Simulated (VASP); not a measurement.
# CdSe (F-43m) in VASP: notebook

Runs on CdSe. Level: PBE+D3(BJ). Tasks: relaxation of cell and atoms, single point.

Everything below comes from runs of VASP 6.6.1. Logs are shortened: lines on timing, memory, paths and dates and some standing lists are left out, and cuts for length are marked.

**1. The cell of the first run**

It takes space group F-43m (No. 216, cubic). The conventional cell has a = 6.141 Å, b = 6.141 Å, c = 6.141 Å, α = 90.00°, β = 90.00°, γ = 90.00°. Cd (site symmetry -43m) has 4 Se at 2.66 Å within 3.5 Å. Se (site symmetry -43m) has 4 Cd at 2.66 Å within 3.5 Å.

**2. Relaxation of cell and atoms, PBE+D3(BJ)**

Input file INCAR:

```
SYSTEM = CdSe
PREC = Accurate
ENCUT = 500
EDIFF = 1E-7
ISMEAR = 0
SIGMA = 0.02
LREAL = .False.
LASPH = .True.
NELM = 120
ALGO = Normal
ISIF = 3
LWAVE = .False.
LCHARG = .False.
GGA = PE
IVDW = 12
IBRION = 2
NSW = 100
EDIFFG = -0.002
GGA_COMPAT = .False.
NELMIN = 4
```

Input file KPOINTS:

```
regular mesh
0
Gamma
  10 10 10
  0 0 0
```

Input file POSCAR:

```
CdSe
1.0
    0.0000000000      3.0702712000      3.0702712000
    3.0702712000      0.0000000000      3.0702712000
    3.0702712000      3.0702712000      0.0000000000
Cd Se
1 1
Direct
    0.0000000000      0.0000000000      0.0000000000
    0.2500000000      0.2500000000      0.2500000000
```

Potentials or basis: VASP PAW PBE potentials, release 64 (Cd, Se).

Run with:

```
cat potpaw_PBE.64/Cd/POTCAR potpaw_PBE.64/Se/POTCAR > POTCAR
mpirun -np 1 vasp_std > vasp.out
```

OUTCAR:

```text
SYSTEM = CdSe
   PREC = Accurate
   ENCUT = 500
   EDIFF = 1E-7
   ISMEAR = 0
   LREAL = .False.
   LASPH = .True.
   NELM = 120
   ISIF = 3
   GGA = PE
   IVDW = 12
   IBRION = 2
   NSW = 100
   EDIFFG = -0.002
   NELMIN = 4
 IVDW          = 12

 ion  position               nearest neighbor table
   1  0.000  0.000  0.000-   2 2.66   2 2.66   2 2.66   2 2.66
   2  0.250  0.250  0.250-   1 2.66   1 2.66   1 2.66   1 2.66

  LATTYP: Found a face centered cubic cell.
 ALAT       =     6.1405424000

  Lattice vectors:

 A1 = (   0.0000000000,   3.0702712000,   3.0702712000)
 A2 = (   3.0702712000,   0.0000000000,   3.0702712000)
 A3 = (   3.0702712000,   3.0702712000,   0.0000000000)

Analysis of symmetry for initial positions (statically):
=====================================================================
 Subroutine PRICEL returns:
 Original cell was already a primitive cell.

 Routine SETGRP: Setting up the symmetry group for a
 face centered cubic supercell.

 Subroutine GETGRP returns: Found 24 space group operations
 (whereof 24 operations were pure point group operations)
 out of a pool of 48 trial point group operations.

The static configuration has the point symmetry T_d .

Analysis of symmetry for dynamics (positions and initial velocities):
=====================================================================
 Subroutine PRICEL returns:
 Original cell was already a primitive cell.

 Routine SETGRP: Setting up the symmetry group for a
 face centered cubic supercell.

 Subroutine GETGRP returns: Found 24 space group operations
 (whereof 24 operations were pure point group operations)
 out of a pool of 48 trial point group operations.

The dynamic configuration has the point symmetry T_d .

 Subroutine INISYM returns: Found 24 space group operations
 (whereof 24 operations are pure point group operations),
 and found     1 'primitive' translations

----------------------------------------------------------------------------------------

                                     Primitive cell

  volume of cell :      57.8842

  direct lattice vectors                    reciprocal lattice vectors
     0.000000000  3.070271200  3.070271200    -0.162852063  0.162852063  0.162852063
     3.070271200  0.000000000  3.070271200     0.162852063 -0.162852063  0.162852063
     3.070271200  3.070271200  0.000000000     0.162852063  0.162852063 -0.162852063

  length of vectors
     4.342019171  4.342019171  4.342019171     0.282068048  0.282068048  0.282068048

  position of ions in fractional coordinates (direct lattice)
     0.000000000  0.000000000  0.000000000
     0.250000000  0.250000000  0.250000000

  ion indices of the primitive-cell ions
   primitive index   ion index
                 1           1
                 2           2

----------------------------------------------------------------------------------------

 KPOINTS: regular mesh

Automatic generation of k-mesh.
 Grid dimensions read from file:
 generate k-points for:   10   10   10

 Generating k-lattice:

  Cartesian coordinates                     Fractional coordinates (reciprocal lattice)
    -0.016285206  0.016285206  0.016285206     0.100000000  0.000000000  0.000000000
     0.016285206 -0.016285206  0.016285206     0.000000000  0.100000000  0.000000000
     0.016285206  0.016285206 -0.016285206     0.000000000  0.000000000  0.100000000

  Length of vectors
     0.028206805  0.028206805  0.028206805

  Shift w.r.t. Gamma in fractional coordinates (k-lattice)
     0.000000000  0.000000000  0.000000000

 Subroutine IBZKPT returns following result:
 ===========================================

 Found     47 irreducible k-points:

 Following reciprocal coordinates:
            Coordinates               Weight
  0.000000  0.000000  0.000000      1.000000
  0.100000  0.000000  0.000000      8.000000
  0.200000  0.000000  0.000000      8.000000
  0.300000  0.000000  0.000000      8.000000
  0.400000  0.000000  0.000000      8.000000
  0.500000  0.000000  0.000000      4.000000
[... 16 lines left out ...]
  0.300000  0.300000  0.000000      6.000000
  0.400000  0.300000  0.000000     24.000000
 [... further k-points ...]
   k-points           NKPTS =     47   k-points in BZ     NKDIM =     47   number of bands    NBANDS=     13
   number of dos      NEDOS =    301   number of ions     NIONS =      2
   total plane-waves  NPLWV =  32768
   dimension x,y,z NGX =    32 NGY =   32 NGZ =   32
   dimension x,y,z NGXF=    64 NGYF=   64 NGZF=   64
   ions per type =               1   1
   NGX,Y,Z   is equivalent  to a cutoff of  12.25, 12.25, 12.25 a.u.
   NGXF,Y,Z  is equivalent  to a cutoff of  24.50, 24.50, 24.50 a.u.
 SYSTEM =  CdSe
   PREC   = accura    normal or accurate (medium, high low for compatibility)
   ISTART =      0    job   : 0-new  1-cont  2-samecut
   ICHARG =      2    charge: 1-file 2-atom 10-const
   ISPIN  =      1    spin polarized calculation?
   LNONCOLLINEAR =      F non collinear calculations
   LSORBIT =      F    spin-orbit coupling
   LASPH  =      T    aspherical Exc in radial PAW
   ENCUT  =  500.0 eV  36.75 Ry    6.06 a.u.   7.92  7.92  7.92*2*pi/ulx,y,z
   NELM   =    120;   NELMIN=  4; NELMDL= -5     # of ELM steps
   EDIFF  = 0.1E-06   stopping-criterion for ELM
   LREAL  =      F    real-space projection
   EDIFFG = -.2E-02   stopping-criterion for IOM
   NSW    =    100    number of steps for IOM
   IBRION =      2    ionic relax: 0-MD 1-quasi-New 2-CG
   NFREE  =      1    steps in history (QN), initial steepest desc. (CG)
   ISIF   =      3    stress and relaxation
   ISYM   =      2    0-nonsym 1-usesym 2-fastsym
   POTIM  = 0.5000    time-step for ionic-motion
   TEBEG  =    0.0;   TEEND  =   0.0 temperature during run
   PSTRESS=    0.0 pullay stress
   NELECT =      18.0000    total number of electrons
   NUPDOWN=      -1.0000    fix difference up-down
   EMIN   =  10.00;   EMAX   =-10.00  energy-range for DOS
   EFERMI =   0.00;   METHOD = LEGACY
   ISMEAR =     0;   SIGMA  =   0.02  broadening in eV -4-tet -1-fermi 0-gaus
   EFERMI_NEDOS =   21; number of points for ismear=-14 and -15
   IALGO  =     38    algorithm
   IMIX   =      4    mixing-type and parameters
     AMIX     =   0.40;   BMIX     =  1.00
     AMIX_MAG =   1.60;   BMIX_MAG =  1.00
  volume/ion in A,a.u.               =      28.94       195.31
  Fermi-wavevector in a.u.,A,eV,Ry     =   1.109121  2.095935 16.737199  1.230149
  Thomas-Fermi vector in A             =   2.245657
   LORBIT       =      0    0 simple, 1 ext, 2 COOP (PROOUT), +10 PAW based schemes
   GGA     = PE    functional components
   LHFCALC =     F    Hartree Fock is set to
   AEXX    =    0.0000 exact exchange contribution
   IVDW    =    12    specifies the selected vdW correction
   LEPSILON=     F    determine dielectric tensor
   LRPA    =     F    only Hartree local field effects (RPA)
 conjugate gradient relaxation of ions
 non-spin polarized calculation
 Gauss-broadening in eV      SIGMA  =   0.02
  energy-cutoff  :      500.00
  volume of cell :       57.88
 maximum number of plane-waves:      1480
   NGX = 15   NGY = 15   NGZ = 15

--------------------------------------- Ionic step        1  -------------------------------------------

 number of electron      18.0000008 magnetization

 Free energy of the ion-electron system (eV)
  ---------------------------------------------------
  ext. energy  EPLUGINS =         0.00000000
  ---------------------------------------------------
  free energy    TOTEN  =        -5.49104475 eV

  energy without entropy =       -5.49104475  energy(sigma->0) =       -5.49104475

------------------------ aborting loop because EDIFF is reached ----------------------------------------

 Edisp (eV)   -0.61690

 E8    (eV) :    -0.2634

  FORCE on cell =-STRESS in cart. coord.  units (eV):
  Direction    XX          YY          ZZ          XY          YZ          ZX
  --------------------------------------------------------------------------------------
  -------------------------------------------------------------------------------------
  Total      -0.14894    -0.14894    -0.14894     0.00000    -0.00000     0.00000
  in kB      -4.12251    -4.12251    -4.12251     0.00000    -0.00000     0.00000
  external pressure =       -4.12 kB  Pullay stress =        0.00 kB
[... 61 lines left out ...]
  energy  without entropy=       -6.1085155163  energy(sigma->0) =       -6.10851552

--------------------------------------- Ionic step        3  -------------------------------------------

 number of electron      18.0000007 magnetization

 Free energy of the ion-electron system (eV)
  ---------------------------------------------------
  ext. energy  EPLUGINS =         0.00000000
  ---------------------------------------------------
  free energy    TOTEN  =        -5.48569654 eV

  energy without entropy =       -5.48569654  energy(sigma->0) =       -5.48569654

 E-fermi :   0.9199     XC(G=0):  -8.7939

 val. band max:        0.7825665985   @ k =   0.0000   0.0000   0.0000
 cond. band min:       1.3500795190   @ k =   0.0000   0.0000   0.0000
 fundamental gap:      0.5675129205
 Fermi energy:         0.9199299492

 k-point     1 :       0.0000    0.0000    0.0000
  band No.  band energies     occupation
      1     -11.6995      2.00000
      2      -7.0848      2.00000
      3      -7.0848      2.00000
      4      -7.0848      2.00000
      5      -6.7316      2.00000
      6      -6.7316      2.00000
      7       0.7826      2.00000
      8       0.7826      2.00000
      9       0.7826      2.00000
     10       1.3501      0.00000
     11       6.7174      0.00000
     12       6.7174      0.00000
     13       6.7174      0.00000
[... 353 lines left out ...]
 k-point    24 :       0.4000    0.3000    0.0000
  band No.  band energies     occupation
      1     -11.3239      2.00000
      2      -6.9252      2.00000
      3      -6.9009      2.00000
      4      -6.8546      2.00000
      5      -6.6898      2.00000
      6      -6.5712      2.00000
      7      -2.6601      2.00000
      8      -0.8064      2.00000
      9      -0.6484      2.00000
     10       4.3878      0.00000
     11       4.8331      0.00000
     12       8.3245      0.00000
     13       9.3314      0.00000

 [... further k-points ...]

------------------------ aborting loop because EDIFF is reached ----------------------------------------

 Edisp (eV)   -0.62287

 E8    (eV) :    -0.2660

  FORCE on cell =-STRESS in cart. coord.  units (eV):
  Direction    XX          YY          ZZ          XY          YZ          ZX
  --------------------------------------------------------------------------------------
  -------------------------------------------------------------------------------------
  Total      -0.00061    -0.00061    -0.00061     0.00000     0.00000     0.00000
  in kB      -0.01700    -0.01700    -0.01700     0.00000     0.00000     0.00000
  external pressure =       -0.02 kB  Pullay stress =        0.00 kB
[... 17 lines left out ...]
  FREE ENERGIE OF THE ION-ELECTRON SYSTEM (eV)
  ---------------------------------------------------
  free  energy   TOTEN  =        -6.1085697330 eV

  energy  without entropy=       -6.1085697330  energy(sigma->0) =       -6.10856973

 reached required accuracy - stopping structural energy minimisation
```

It took 54 s on 1 thread of Intel Xeon 8481C, shared host; peak memory 0.21 GiB.

What came out:

```yaml
Free_energy: -6.1086 eV
Relaxed_volume: 28.70 Å³/atom
Relaxed_cell: a = 4.330 Å, b = 4.330 Å, c = 4.330 Å, α = 60.00°, β = 60.00°, γ = 60.00°
Space_group_after_relaxing_to_0.1_Å: F-43m (No. 216)
Energy_gained_by_relaxing: 0.3 meV/atom
Ionic_steps: 3
Pressure_after_relaxing: 0.0 GPa
Band_gap_on_the_k_mesh: 0.57 eV
Dispersion_energy_per_atom: -0.311 eV
```

The path:
```csv
step,energy change (eV),largest force (eV/Å),pressure (GPa),volume (Å³)
1,0.0000,0.0000,-0.41,57.88
2,-0.0006,0.0000,0.13,57.26
3,-0.0006,0.0000,0.00,57.40
```

Final structure:
```
CELL_PARAMETERS angstrom
0.00000 3.06175 3.06175
3.06175 0.00000 3.06175
3.06175 3.06175 0.00000
ATOMIC_POSITIONS crystal
Cd 0.00000 0.00000 0.00000
Se 0.25000 0.25000 0.25000
```

Levels at points of the mesh, in eV from the valence-band top:
```csv
k point,band 5,band 6,band 7,band 8,band 9,band 10,band 11,band 12,band 13
"(0.00, 0.00, 0.00)",-7.51,-7.51,0.00,0.00,0.00,0.57,5.93,5.93,5.93
"(0.50, 0.00, 0.00)",-7.49,-7.23,-4.27,-0.72,-0.72,2.37,6.44,6.44,7.37
"(0.50, 0.50, 0.00)",-7.46,-7.17,-3.99,-1.78,-1.78,3.18,3.74,9.02,10.10
```

Caveat: semilocal functionals underestimate gaps, and a narrow one can read as zero.

**3. Single point, PBE+D3(BJ)**

Input file INCAR:

```
SYSTEM = CdSe
PREC = Accurate
ENCUT = 500
EDIFF = 1E-6
ISMEAR = 0
SIGMA = 0.1
LREAL = .FALSE.
LASPH = .TRUE.
NELM = 120
ALGO = Normal
ISIF = 2
LWAVE = .FALSE.
LCHARG = .FALSE.
GGA = PE
IVDW = 12
NBANDS = 16
GGA_COMPAT = .FALSE.
```

Input file KPOINTS:

```
Automatic mesh
0
G
  6 6 6
  0 0 0
```

POSCAR is that of step 2.

Potentials or basis: VASP PAW PBE potentials, release 64 (Cd, Se).

Run with:

```
cat potpaw_PBE.64/Cd/POTCAR potpaw_PBE.64/Se/POTCAR > POTCAR
mpirun -np 1 vasp_std > vasp.out
```

Run time: 9.9 s. Hardware: 1 thread of Intel Xeon 8481C, shared host; peak memory 0.19 GiB.

The run converged. Its results:

| Quantity | Value |
| --- | --- |
| Free energy | -6.1034 eV |
| Pressure | -0.4 GPa |
| Band gap on the k mesh | 0.55 eV |
| Dispersion energy per atom | -0.308 eV |

Levels at points of the mesh, in eV from the valence-band top:
| k point | band 6 | band 7 | band 8 | band 9 | band 10 | band 11 | band 12 | band 13 |
| --- | --- | --- | --- | --- | --- | --- | --- | --- |
| (0.00, 0.00, 0.00) | -7.50 | 0.00 | 0.00 | 0.00 | 0.55 | 5.93 | 5.93 | 5.93 |
| (0.50, 0.00, 0.00) | -7.23 | -4.23 | -0.71 | -0.71 | 2.35 | 6.43 | 6.43 | 7.34 |
| (0.50, 0.50, 0.00) | -7.17 | -3.95 | -1.76 | -1.76 | 3.19 | 3.73 | 8.98 | 10.05 |

Caveat: semilocal functionals underestimate gaps, and a narrow one can read as zero.
